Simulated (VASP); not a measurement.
# WS2 in VASP: single point with PBE+D3(BJ)

Aim: the single point of WS2 with PBE+D3(BJ).

All numbers are computed with VASP 6.6.1; they aren't measurements. Logs are shortened: lines on timing, memory, paths and dates and some standing lists are left out, and cuts for length are marked.

## (1) The cell of the first run

The cell holds a slab with vacuum, 12 atoms: a = 6.360 Å, b = 6.360 Å, c = 15.150 Å, α = 90.00°, β = 90.00°, γ = 120.00°.

## (2) Single point, PBE+D3(BJ)

INCAR reads:

```
SYSTEM = WS2
ALGO = Normal
EDIFF = 1E-6
ENCUT = 400
GGA = PE
GGA_COMPAT = .False.
ISIF = 2
ISMEAR = -1
IVDW = 12
LASPH = .True.
LCHARG = .True.
LELF = .True.
LREAL = .False.
LVHAR = .True.
LWAVE = .False.
NBANDS = 64
NELM = 120
NELMDL = -8
PREC = Accurate
SIGMA = 0.05
```

KPOINTS reads:

```
k-points
0
Gamma
  2 2 1
  0 0 0
```

POSCAR reads:

```
WS2
1.0
    6.3600000000      0.0000000000      0.0000000000
   -3.1800000000      5.5079220000      0.0000000000
    0.0000000000      0.0000000000     15.1500000000
W S
4 8
Direct
   -0.0052689777     -0.0633995906      0.2268184818
   -0.0247633871      0.4320141062      0.2142970297
    0.4894676028     -0.0578258007      0.2185610561
    0.4516939433      0.4415639873      0.2375511551
    0.3534734012      0.1350600099      0.3326204620
    0.3408312843      0.1121657133      0.1212607261
    0.3639071979      0.6554559051      0.3341584158
    0.3106943606      0.5904767715      0.1237557756
    0.7965273557      0.1072999944      0.3108580858
    0.8283183625      0.0772342092      0.1101320132
    0.7983669796      0.5961050284      0.3264158416
    0.8799263599      0.6640980028      0.1157029703
```

Potentials or basis: VASP PAW PBE potentials, release 64 (W_sv, S).

Run with:

```bash
cat potpaw_PBE.64/W_sv/POTCAR potpaw_PBE.64/S/POTCAR > POTCAR
mpirun -np 1 vasp_std > vasp.out
```

OUTCAR:

```text
SYSTEM = WS2
   EDIFF = 1E-6
   ENCUT = 400
   GGA = PE
   ISIF = 2
   ISMEAR = -1
   IVDW = 12
   LASPH = .True.
   LREAL = .False.
   NELM = 120
   NELMDL = -8
   PREC = Accurate
 IVDW          = 12

 ion  position               nearest neighbor table
   1  0.995  0.937  0.227-  12 2.26   9 2.40  11 2.41  10 2.45   6 2.49   5 2.55   4 3.07   3 3.13
                             2 3.15   2 3.22   3 3.23   4 3.32
   2  0.975  0.432  0.214-   8 2.30   9 2.31  12 2.38  10 2.52  11 2.53   7 2.81   4 3.02   3 3.10
                             1 3.15   1 3.22   3 3.26   4 3.38
   3  0.489  0.942  0.219-   9 2.20   6 2.29   7 2.36   8 2.41  10 2.50   5 2.51   4 3.08   2 3.10
                             1 3.13   1 3.23   2 3.26   4 3.32
   4  0.452  0.442  0.238-   5 2.25   7 2.25  11 2.34   8 2.35   6 2.55  12 3.00   2 3.02   1 3.07
                             3 3.08   3 3.32   1 3.32   2 3.38
   5  0.353  0.135  0.333-   4 2.25   3 2.51   1 2.55
   6  0.341  0.112  0.121-   3 2.29   1 2.49   4 2.55
   7  0.364  0.655  0.334-   4 2.25   3 2.36   2 2.81
   8  0.311  0.590  0.124-   2 2.30   4 2.35   3 2.41
   9  0.797  0.107  0.311-   3 2.20   2 2.31   1 2.40
  10  0.828  0.077  0.110-   1 2.45   3 2.50   2 2.52
  11  0.798  0.596  0.326-   4 2.34   1 2.41   2 2.53
  12  0.880  0.664  0.116-   1 2.26   2 2.38   4 3.00

  LATTYP: Found a hexagonal cell.
 ALAT       =     6.3600000000
 C/A-ratio  =     2.3820754717

  Lattice vectors:

 A1 = (   6.3600000000,   0.0000000000,   0.0000000000)
 A2 = (  -3.1800000000,   5.5079220000,   0.0000000000)
 A3 = (   0.0000000000,   0.0000000000,  15.1500000000)

Analysis of symmetry for initial positions (statically):
=====================================================================
 Subroutine PRICEL returns:
 Original cell was already a primitive cell.

 Routine SETGRP: Setting up the symmetry group for a
 hexagonal supercell.

 Subroutine GETGRP returns: Found  1 space group operations
 (whereof  1 operations were pure point group operations)
 out of a pool of 24 trial point group operations.

The static configuration has the point symmetry C_1 .

Analysis of symmetry for dynamics (positions and initial velocities):
=====================================================================
 Subroutine PRICEL returns:
 Original cell was already a primitive cell.

 Routine SETGRP: Setting up the symmetry group for a
 hexagonal supercell.

 Subroutine GETGRP returns: Found  1 space group operations
[... 113 lines left out ...]
   NELECT =     104.0000    total number of electrons
   NUPDOWN=      -1.0000    fix difference up-down
   EMIN   =  10.00;   EMAX   =-10.00  energy-range for DOS
   EFERMI =   0.00;   METHOD = LEGACY
   ISMEAR =    -1;   SIGMA  =   0.05  broadening in eV -4-tet -1-fermi 0-gaus
   EFERMI_NEDOS =   21; number of points for ismear=-14 and -15
   IALGO  =     38    algorithm
   IMIX   =      4    mixing-type and parameters
     AMIX     =   0.40;   BMIX     =  1.00
     AMIX_MAG =   1.60;   BMIX_MAG =  1.00
  volume/ion in A,a.u.               =      44.23       298.45
  Fermi-wavevector in a.u.,A,eV,Ry     =   0.950897  1.796935 12.302455  0.904205
  Thomas-Fermi vector in A             =   2.079317
   LORBIT       =      0    0 simple, 1 ext, 2 COOP (PROOUT), +10 PAW based schemes
   GGA     = PE    functional components
   LHFCALC =     F    Hartree Fock is set to
   AEXX    =    0.0000 exact exchange contribution
   IVDW    =    12    specifies the selected vdW correction
   LEPSILON=     F    determine dielectric tensor
   LRPA    =     F    only Hartree local field effects (RPA)
 non-spin polarized calculation
  energy-cutoff  :      400.00
  volume of cell :      530.71
 maximum number of plane-waves:      9655
 NGX is ok and might be reduce to    42
   NGX = 21   NGY = 21   NGZ = 49

 number of electron     104.0000011 magnetization

 Free energy of the ion-electron system (eV)
  ---------------------------------------------------
  ext. energy  EPLUGINS =         0.00000000
  ---------------------------------------------------
  free energy    TOTEN  =       -91.02416942 eV

  energy without entropy =      -91.02416744  energy(sigma->0) =      -91.02416843

 E-fermi :   0.0921     XC(G=0):  -5.0871

 val. band max:       -0.5614059445   @ k =   0.0000   0.0000   0.0000
 cond. band min:       0.7353443686   @ k =   0.0000   0.0000   0.0000
 fundamental gap:      1.2967503131
 Fermi energy:         0.0921132631

 k-point     1 :       0.0000    0.0000    0.0000
  band No.  band energies     occupation
      1     -74.6619      2.00000
      2     -74.6066      2.00000
      3     -74.5900      2.00000
      4     -74.4996      2.00000
      5     -39.1115      2.00000
      6     -39.0523      2.00000
[... 257 lines left out ...]
     63       2.9708      0.00000
     64       3.0384      0.00000

------------------------ aborting loop because EDIFF is reached ----------------------------------------

 Edisp (eV)   -3.67494

 E8    (eV) :    -1.6462

  FORCE on cell =-STRESS in cart. coord.  units (eV):
  Direction    XX          YY          ZZ          XY          YZ          ZX
  --------------------------------------------------------------------------------------
  -------------------------------------------------------------------------------------
  Total       4.25664     4.88513     6.30433    -0.45445    -3.74330     6.35861
  in kB      12.85051    14.74787    19.03232    -1.37196   -11.30076    19.19621
  external pressure =       15.54 kB  Pullay stress =        0.00 kB

 VOLUME and BASIS-vectors are now :
 -----------------------------------------------------------------------------
  energy-cutoff  :      400.00
  volume of cell :      530.71
      direct lattice vectors                 reciprocal lattice vectors
     6.360000000  0.000000000  0.000000000     0.157232704  0.090778337  0.000000000
    -3.180000000  5.507922000  0.000000000     0.000000000  0.181556674  0.000000000
     0.000000000  0.000000000 15.150000000     0.000000000  0.000000000  0.066006601

 POSITION                                       TOTAL-FORCE (eV/Angst)
 -----------------------------------------------------------------------------------
      3.34810      5.15872      3.43630         0.024227      1.892633      0.286810
      4.82870      2.37950      3.24660        -0.065200      1.227057      1.392420
      0.11690      5.18942      3.31120        -1.071922     -0.957492     -1.529522
      1.46860      2.43210      3.59890         4.575197      0.868363     -4.444874
      1.81860      0.74390      5.03920        -1.259776     -2.735139      0.585098
      1.81100      0.61780      1.83710        -1.542802      0.879088      0.038446
      0.23010      3.61020      5.06250        -2.978705     -1.276668      0.750884
      0.09830      3.25230      1.87490         0.259500      0.653311     -1.120540
      4.72470      0.59100      4.70950         2.977031      0.829938      3.517541
      5.02250      0.42540      1.66850        -0.886821      1.148563      1.175102
      3.18200      3.28330      4.94520         1.522564      0.572476     -0.015335
      3.48450      3.65780      1.75290        -1.553292     -3.102130     -0.636030
 -----------------------------------------------------------------------------------
    total drift:                                0.000203      0.000248     -0.001360

  FREE ENERGIE OF THE ION-ELECTRON SYSTEM (eV)
  ---------------------------------------------------
  free  energy   TOTEN  =       -94.6991138398 eV

  energy  without entropy=      -94.6991118679  energy(sigma->0) =      -94.69911285
```

OSZICAR:

```text
N       E                     dE             d eps       ncg     rms          rms(c)
DAV:   1     0.876100153821E+03    0.87610E+03   -0.48974E+04   624   0.114E+03
DAV:   2    -0.237254075142E+02   -0.89983E+03   -0.88431E+03   648   0.318E+02
DAV:   3    -0.942373539620E+02   -0.70512E+02   -0.69666E+02   616   0.887E+01
[... 20 lines left out ...]
DAV:  24    -0.910241117060E+02   -0.90784E-04   -0.16353E-06   456   0.301E-03    0.283E-03
DAV:  25    -0.910241586594E+02   -0.46953E-04   -0.14147E-06   440   0.256E-03    0.931E-04
DAV:  26    -0.910241674996E+02   -0.88402E-05   -0.33889E-07   392   0.131E-03    0.699E-04
DAV:  27    -0.910241688795E+02   -0.13799E-05   -0.55804E-08   360   0.707E-04    0.377E-04
DAV:  28    -0.910241694156E+02   -0.53605E-06   -0.36690E-08   360   0.409E-04
   1 F= -.94699114E+02 E0= -.94699113E+02  d E =-.197194E-05
```

stdout:

```text
POSCAR found type information on POSCAR W S
 POSCAR found :  2 types and      12 ions
 scaLAPACK will be used
 LDA part: xc-table for (Slater+PW92), standard interpolation
 POSCAR, INCAR and KPOINTS ok, starting setup
 FFT: planning ... GRIDC
 FFT: planning ... GRID_SOFT
 FFT: planning ... GRID
 WAVECAR not read
 entering main loop
```

Run time: 4.3 min. Hardware: 1 thread of Intel Xeon (Emerald Rapids), shared host; peak memory 0.42 GiB.

Results:

* Free energy: -94.6991 eV
* Largest force: 6.438 eV/Å
* Band gap on the k mesh: 1.30 eV
* Dispersion energy per atom: -0.306 eV

Forces on the atoms (eV/Å):
```
W    0.024  1.893  0.287
W   -0.065  1.227  1.392
W   -1.072 -0.957 -1.530
W    4.575  0.868 -4.445
S   -1.260 -2.735  0.585
S   -1.543  0.879  0.038
S   -2.979 -1.277  0.751
S    0.260  0.653 -1.121
S    2.977  0.830  3.518
S   -0.887  1.149  1.175
S    1.523  0.572 -0.015
S   -1.553 -3.102 -0.636
```

Levels at points of the mesh, in eV from the valence-band top:
| k point | band 50 | band 51 | band 52 | band 53 | band 54 | band 55 |
| --- | --- | --- | --- | --- | --- | --- |
| (0.00, 0.00, 0.00) | -0.57 | -0.28 | 0.00 | 1.30 | 2.01 | 2.26 |
| (0.50, 0.00, 0.00) | -0.64 | -0.33 | -0.12 | 1.45 | 1.58 | 1.79 |
| (0.00, 0.50, 0.00) | -0.75 | -0.44 | -0.08 | 1.54 | 1.78 | 1.97 |
| (0.50, 0.50, 0.00) | -0.61 | -0.39 | -0.21 | 1.54 | 1.88 | 1.94 |

Caveat: the k points lie up to 0.57 Å⁻¹ apart; the atoms stand as in a frame of molecular dynamics; there is no dipole correction, which matters where the two faces differ; spin-orbit coupling is left out, which moves the levels of the heavy elements.
